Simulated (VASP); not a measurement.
Input of a VASP 6.6.1 run:

INCAR

```
SYSTEM = TiAl2
PREC     = Accurate       ! precision mode
ENCUT    = 520            ! plane-wave cutoff, eV
EDIFF    = 1E-7           ! SCF threshold, eV
ISMEAR   = 0              ! smearing method
SIGMA    = 0.15           ! smearing width, eV
LREAL    = .FALSE.        ! projectors in reciprocal space
LASPH    = .TRUE.         ! aspherical terms in the spheres
NELM     = 80             ! most SCF steps
ALGO     = Fast           ! electronic algorithm
ISIF     = 2              ! what is computed and relaxed
LWAVE    = .FALSE.        ! write WAVECAR
LCHARG   = .FALSE.        ! write CHGCAR
GGA      = PS             ! functional
NBANDS   = 27             ! bands
```

File KPOINTS:

```
Automatic mesh
0
G
  14 14 12
  0 0 0
```

The input POSCAR:

```
TiAl2
1.0
    1.9015755909     -5.8756197550      0.0000000000
    1.9015755909      5.8756197550      0.0000000000
    0.0000000000      0.0000000000      3.7738037293
Ti Al
2 4
Direct
    0.6562199823      0.3437800177      0.0000000000
    0.3437800177      0.6562199823      0.0000000000
    0.0000000000      0.0000000000      0.0000000000
    0.8270962381      0.1729037619      0.5000000000
    0.1729037619      0.8270962381      0.5000000000
    0.5000000000      0.5000000000      0.5000000000
```

Potentials or basis: VASP PAW PBE potentials, release 64 (Ti_sv, Al).

Run with:

```console
$ cat potpaw_PBE.64/Ti_sv/POTCAR potpaw_PBE.64/Al/POTCAR > POTCAR
$ mpirun -np 1 vasp_std > vasp.out
```

(1) What does it give for the largest force?

(2) Estimate the band gap on the k mesh.

## Answers

(1) 0.123 eV/Å.

(2) zero (bands 18 and 19 overlap by 1.86 eV).

Caveat: the cell differs from its parent crystal (strain -0.025 along x and y, -0.050 along z); the PAW data sets were made with another functional, which shifts forces and pressure a little.

Cost: the PBEsol single point behind this (6 atoms in its input) took 27 min of wall time on one MPI rank of Intel Xeon 6975P-C (Granite Rapids). The host was shared with other jobs, which can slow a run.
